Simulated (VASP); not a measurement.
# In3SbAs2 (P3m1) in VASP: further runs

In3SbAs2 is run at these levels: PBE; tasks: single point.

All numbers are computed with VASP 6.6.1; they aren't measurements. Logs are shortened: lines on timing, memory, paths and dates and some standing lists are left out, and cuts for length are marked.

## 1. The cell of the first run

It takes space group P3m1 (No. 156, trigonal). The conventional cell has a = 4.428 Å, b = 4.428 Å, c = 10.857 Å, α = 90.00°, β = 90.00°, γ = 120.00°. As (site symmetry 3m) has 4 In at 2.64 to 2.69 Å within 3.5 Å. As (site symmetry 3m) has 4 In at 2.65 to 2.69 Å within 3.5 Å. Within 3.7 Å of Sb (site symmetry 3m) lie 4 In at 2.77 to 2.83 Å. Within 3.5 Å of In (site symmetry 3m) lie 4 As at 2.65 to 2.69 Å. In (site symmetry 3m) has 3 As at 2.69 Å and 1 Sb at 2.83 Å within 3.5 Å. Within 3.5 Å of In (site symmetry 3m) lie 1 As at 2.64 Å and 3 Sb at 2.77 Å.

## 2. Single point, PBE

INCAR reads:

```
PREC     = Accurate       # precision mode
ENCUT    = 520            # plane-wave cutoff, eV
EDIFF    = 1E-7           # SCF threshold, eV
ISMEAR   = -1             # smearing method
SIGMA    = 0.02           # smearing width, eV
LREAL    = False          # projectors in reciprocal space
LASPH    = True           # aspherical terms in the spheres
NELM     = 80             # most SCF steps
ALGO     = Normal         # electronic algorithm
ISIF     = 2              # what is computed and relaxed
LWAVE    = False          # write WAVECAR
LCHARG   = True           # write CHGCAR
GGA      = PE             # functional
LELF     = True           # ELF
LVHAR    = True         
NBANDS   = 36             # bands
```

KPOINTS reads:

```
regular mesh
0
Gamma
  6 6 2
```

POSCAR reads:

```
In3SbAs2
1.0
    4.4278068155      0.0000000000      0.0000000000
   -2.2139034078      3.8345931853      0.0000000000
    0.0000000000      0.0000000000     10.8567377940
As Sb In
2 1 3
Direct
    0.0000000000      0.0000000000      0.0070224502
    0.3333333333      0.6666666667      0.3273449660
    0.6666666667      0.3333333333      0.6648219420
    0.3333333333      0.6666666667      0.0830474251
    0.6666666667      0.3333333333      0.4037784456
    0.0000000000      0.0000000000      0.7639847711
```

Potentials or basis: VASP PAW PBE potentials, release 64 (As, Sb, In_d).

Started as:

```
$ cat potpaw_PBE.64/As/POTCAR potpaw_PBE.64/Sb/POTCAR potpaw_PBE.64/In_d/POTCAR > POTCAR
$ mpirun -np 1 vasp_std > vasp.out
```

OUTCAR:

```text
PREC = Accurate
   ENCUT = 520
   EDIFF = 1E-7
   ISMEAR = -1
   LREAL = False
   LASPH = True
   NELM = 80
   ISIF = 2
   GGA = PE

 ion  position               nearest neighbor table
   1  0.000  0.000  0.007-   6 2.64   4 2.69   4 2.69   4 2.69
   2  0.333  0.667  0.327-   4 2.65   5 2.69   5 2.69   5 2.69
   3  0.667  0.333  0.665-   6 2.77   6 2.77   6 2.77   5 2.83
   4  0.333  0.667  0.083-   2 2.65   1 2.69   1 2.69   1 2.69
   5  0.667  0.333  0.404-   2 2.69   2 2.69   2 2.69   3 2.83
   6  0.000  0.000  0.764-   1 2.64   3 2.77   3 2.77   3 2.77

  LATTYP: Found a hexagonal cell.
 ALAT       =     4.4278068155
 C/A-ratio  =     2.4519447768

  Lattice vectors:

 A1 = (   4.4278068155,   0.0000000000,   0.0000000000)
 A2 = (  -2.2139034078,   3.8345931853,   0.0000000000)
 A3 = (   0.0000000000,   0.0000000000,  10.8567377940)

Analysis of symmetry for initial positions (statically):
=====================================================================
 Subroutine PRICEL returns:
 Original cell was already a primitive cell.

 Routine SETGRP: Setting up the symmetry group for a
 hexagonal supercell.

 Subroutine GETGRP returns: Found  6 space group operations
 (whereof  6 operations were pure point group operations)
 out of a pool of 24 trial point group operations.

The static configuration has the point symmetry C_3v.

Analysis of symmetry for dynamics (positions and initial velocities):
=====================================================================
 Subroutine PRICEL returns:
 Original cell was already a primitive cell.

 Routine SETGRP: Setting up the symmetry group for a
 hexagonal supercell.

 Subroutine GETGRP returns: Found  6 space group operations
 (whereof  6 operations were pure point group operations)
 out of a pool of 24 trial point group operations.

The dynamic configuration has the point symmetry C_3v.

 Subroutine INISYM returns: Found  6 space group operations
 (whereof  6 operations are pure point group operations),
 and found     1 'primitive' translations

----------------------------------------------------------------------------------------

                                     Primitive cell

  volume of cell :     184.3348

  direct lattice vectors                    reciprocal lattice vectors
     4.427806816  0.000000000  0.000000000     0.225845445  0.130391928  0.000000000
    -2.213903408  3.834593185  0.000000000     0.000000000  0.260783857  0.000000000
     0.000000000  0.000000000 10.856737794     0.000000000  0.000000000  0.092108700

  length of vectors
     4.427806816  4.427806816 10.856737794     0.260783857  0.260783857  0.092108700

  position of ions in fractional coordinates (direct lattice)
     0.000000000  0.000000000  0.007022450
     0.333333333  0.666666667  0.327344966
     0.666666667  0.333333333  0.664821942
     0.333333333  0.666666667  0.083047425
     0.666666667  0.333333333  0.403778446
     0.000000000  0.000000000  0.763984771

  ion indices of the primitive-cell ions
   primitive index   ion index
                 1           1
                 2           2
                 3           3
                 4           4
                 5           5
                 6           6

----------------------------------------------------------------------------------------

 KPOINTS: regular mesh

Automatic generation of k-mesh.
 Grid dimensions read from file:
 generate k-points for:    6    6    2

 Generating k-lattice:

  Cartesian coordinates                     Fractional coordinates (reciprocal lattice)
     0.037640907  0.021731988  0.000000000     0.166666667  0.000000000  0.000000000
     0.000000000  0.043463976  0.000000000     0.000000000  0.166666667  0.000000000
     0.000000000  0.000000000  0.046054350     0.000000000  0.000000000  0.500000000

  Length of vectors
     0.043463976  0.043463976  0.046054350

  Shift w.r.t. Gamma in fractional coordinates (k-lattice)
     0.000000000  0.000000000  0.000000000

 Subroutine IBZKPT returns following result:
 ===========================================

 Found     14 irreducible k-points:

 Following reciprocal coordinates:
            Coordinates               Weight
  0.000000  0.000000  0.000000      1.000000
  0.166667  0.000000  0.000000      6.000000
  0.333333  0.000000  0.000000      6.000000
  0.500000  0.000000  0.000000      3.000000
  0.166667  0.166667  0.000000      6.000000
  0.333333  0.166667  0.000000     12.000000
  0.333333  0.333333  0.000000      2.000000
  0.000000  0.000000  0.500000      1.000000
  0.166667  0.000000  0.500000      6.000000
  0.333333  0.000000  0.500000      6.000000
  0.500000  0.000000  0.500000      3.000000
  0.166667  0.166667  0.500000      6.000000
  0.333333  0.166667  0.500000     12.000000
  0.333333  0.333333  0.500000      2.000000
   k-points           NKPTS =     14   k-points in BZ     NKDIM =     14   number of bands    NBANDS=     36
   number of dos      NEDOS =    301   number of ions     NIONS =      6
   total plane-waves  NPLWV = 108864
   dimension x,y,z NGX =    36 NGY =   36 NGZ =   84
   dimension x,y,z NGXF=    72 NGYF=   72 NGZF=  168
   ions per type =               2   1   3
   NGX,Y,Z   is equivalent  to a cutoff of  13.52, 13.52, 12.86 a.u.
   NGXF,Y,Z  is equivalent  to a cutoff of  27.03, 27.03, 25.73 a.u.
 SYSTEM =  unknown system
   PREC   = accura    normal or accurate (medium, high low for compatibility)
   ISTART =      0    job   : 0-new  1-cont  2-samecut
   ICHARG =      2    charge: 1-file 2-atom 10-const
   ISPIN  =      1    spin polarized calculation?
   LNONCOLLINEAR =      F non collinear calculations
   LSORBIT =      F    spin-orbit coupling
   LASPH  =      T    aspherical Exc in radial PAW
   ENCUT  =  520.0 eV  38.22 Ry    6.18 a.u.   8.23  8.23 20.19*2*pi/ulx,y,z
   NELM   =     80;   NELMIN=  2; NELMDL= -5     # of ELM steps
   EDIFF  = 0.1E-06   stopping-criterion for ELM
   LREAL  =      F    real-space projection
   EDIFFG = 0.1E-05   stopping-criterion for IOM
   NSW    =      0    number of steps for IOM
   IBRION =     -1    ionic relax: 0-MD 1-quasi-New 2-CG
   NFREE  =      0    steps in history (QN), initial steepest desc. (CG)
   ISIF   =      2    stress and relaxation
   ISYM   =      2    0-nonsym 1-usesym 2-fastsym
   POTIM  = 0.5000    time-step for ionic-motion
   TEBEG  =    0.0;   TEEND  =   0.0 temperature during run
   PSTRESS=    0.0 pullay stress
   NELECT =      54.0000    total number of electrons
   NUPDOWN=      -1.0000    fix difference up-down
   EMIN   =  10.00;   EMAX   =-10.00  energy-range for DOS
   EFERMI =   0.00;   METHOD = LEGACY
   ISMEAR =    -1;   SIGMA  =   0.02  broadening in eV -4-tet -1-fermi 0-gaus
   EFERMI_NEDOS =   21; number of points for ismear=-14 and -15
   IALGO  =     38    algorithm
   IMIX   =      4    mixing-type and parameters
     AMIX     =   0.40;   BMIX     =  1.00
     AMIX_MAG =   1.60;   BMIX_MAG =  1.00
  volume/ion in A,a.u.               =      30.72       207.33
  Fermi-wavevector in a.u.,A,eV,Ry     =   1.087269  2.054640 16.084178  1.182154
  Thomas-Fermi vector in A             =   2.223424
   LORBIT       =      0    0 simple, 1 ext, 2 COOP (PROOUT), +10 PAW based schemes
   GGA     = PE    functional components
   LHFCALC =     F    Hartree Fock is set to
   AEXX    =    0.0000 exact exchange contribution
   IVDW    =     0    specifies the selected vdW correction
   LEPSILON=     F    determine dielectric tensor
   LRPA    =     F    only Hartree local field effects (RPA)
 non-spin polarized calculation
  energy-cutoff  :      520.00
  volume of cell :      184.33
 maximum number of plane-waves:      5008
 NGX is ok and might be reduce to    36
   NGX = 17   NGY = 17   NGZ = 41

 number of electron      54.0000015 magnetization

 Free energy of the ion-electron system (eV)
  ---------------------------------------------------
  ext. energy  EPLUGINS =         0.00000000
  ---------------------------------------------------
  free energy    TOTEN  =       -22.20352717 eV

  energy without entropy =      -22.20271581  energy(sigma->0) =      -22.20312149

 E-fermi :   4.6735     XC(G=0):  -8.8054

 val. band max:        4.6730254311   @ k =   0.0000   0.0000   0.0000
 cond. band min:       4.8692441458   @ k =   0.0000   0.0000   0.5000
 fundamental gap:      0.1962187147
 Fermi energy:         4.6735041614

 k-point     1 :       0.0000    0.0000    0.0000
  band No.  band energies     occupation
      1     -10.1456      2.00000
      2     -10.0928      2.00000
      3     -10.0652      2.00000
      4     -10.0652      2.00000
      5     -10.0387      2.00000
      6     -10.0387      2.00000
[... 28 lines left out ...]
     35       8.7131      0.00000
     36       8.8306      0.00000

 k-point     2 :       0.1667    0.0000    0.0000
  band No.  band energies     occupation
      1     -10.1561      2.00000
      2     -10.1001      2.00000
      3     -10.0710      2.00000
      4     -10.0577      2.00000
      5     -10.0382      2.00000
      6     -10.0296      2.00000
[... 28 lines left out ...]
     35       8.8836      0.00000
     36       9.0744      0.00000

 k-point     3 :       0.3333    0.0000    0.0000
  band No.  band energies     occupation
      1     -10.1809      2.00000
      2     -10.1286      2.00000
      3     -10.0723      2.00000
      4     -10.0450      2.00000
      5     -10.0277      2.00000
      6     -10.0133      2.00000
[... 28 lines left out ...]
     35       9.5296      0.00000
     36       9.7005      0.00000
[... 352 lines left out ...]
 k-point    13 :       0.3333    0.1667    0.5000
  band No.  band energies     occupation
      1     -10.1871      2.00000
      2     -10.1427      2.00000
      3     -10.0723      2.00000
      4     -10.0415      2.00000
      5     -10.0225      2.00000
      6     -10.0110      2.00000
[... 28 lines left out ...]
     35       9.5486      0.00000
     36       9.7720      0.00000

 k-point    14 :       0.3333    0.3333    0.5000
  band No.  band energies     occupation
      1     -10.1872      2.00000
      2     -10.1478      2.00000
      3     -10.0714      2.00000
      4     -10.0403      2.00000
      5     -10.0199      2.00000
      6     -10.0141      2.00000
[... 28 lines left out ...]
     35       9.3342      0.00000
     36      10.2910      0.00000

------------------------ aborting loop because EDIFF is reached ----------------------------------------

  FORCE on cell =-STRESS in cart. coord.  units (eV):
  Direction    XX          YY          ZZ          XY          YZ          ZX
  --------------------------------------------------------------------------------------
  -------------------------------------------------------------------------------------
  Total        2.0395708      2.0395708      2.0481859     -0.0000000      0.0000000      0.0000000
  in kB       17.7272785     17.7272785     17.8021573     -0.0000000      0.0000000      0.0000000
  external PRESSURE =      17.7522381 kB  Pullay stress =       0.0000000 kB

 VOLUME and BASIS-vectors are now :
 -----------------------------------------------------------------------------
  energy-cutoff  :      520.00
  volume of cell :      184.33
      direct lattice vectors                 reciprocal lattice vectors
     4.427806816  0.000000000  0.000000000     0.225845445  0.130391928  0.000000000
    -2.213903408  3.834593185  0.000000000     0.000000000  0.260783857  0.000000000
     0.000000000  0.000000000 10.856737794     0.000000000  0.000000000  0.092108700

 POSITION                                       TOTAL-FORCE (eV/Angst)
 -----------------------------------------------------------------------------------
      0.00000      0.00000      0.07624         0.000000      0.000000      0.020032
     -0.00000      2.55640      3.55390         0.000000      0.000000      0.024080
      2.21390      1.27820      7.21780         0.000000      0.000000     -0.035712
     -0.00000      2.55640      0.90162         0.000000      0.000000     -0.022328
      2.21390      1.27820      4.38372        -0.000000      0.000000      0.016035
      0.00000      0.00000      8.29438        -0.000000     -0.000000     -0.002107
 -----------------------------------------------------------------------------------
    total drift:                                0.000000     -0.000000      0.000421

  FREE ENERGIE OF THE ION-ELECTRON SYSTEM (eV)
  ---------------------------------------------------
  free  energy   TOTEN  =       -22.2035271741 eV

  energy  without entropy=      -22.2027158077  energy(sigma->0) =      -22.20312149
```

It took 1.7 min on 1 thread of Intel Xeon Platinum 8259CL at 2.50GHz (Skylake/Cascade Lake), shared host; peak memory 0.36 GiB.

What came out:

```yaml
Free_energy: -22.2035 eV
Pressure: 1.8 GPa
Largest_force: 0.036 eV/Å
Band_gap_on_the_k_mesh: zero (filled and empty bands touch)
```

Forces in eV/Å, atoms in the order of the input:
```
As   0.000  0.000  0.020
As   0.000  0.000  0.024
Sb   0.000  0.000 -0.036
In   0.000  0.000 -0.022
In   0.000  0.000  0.016
In   0.000  0.000 -0.002
```

Caveat: semilocal functionals underestimate gaps, so a narrow gap can read as zero; spin-orbit coupling is left out, which moves the levels of the heavy elements.

[end of part 1 of 2]
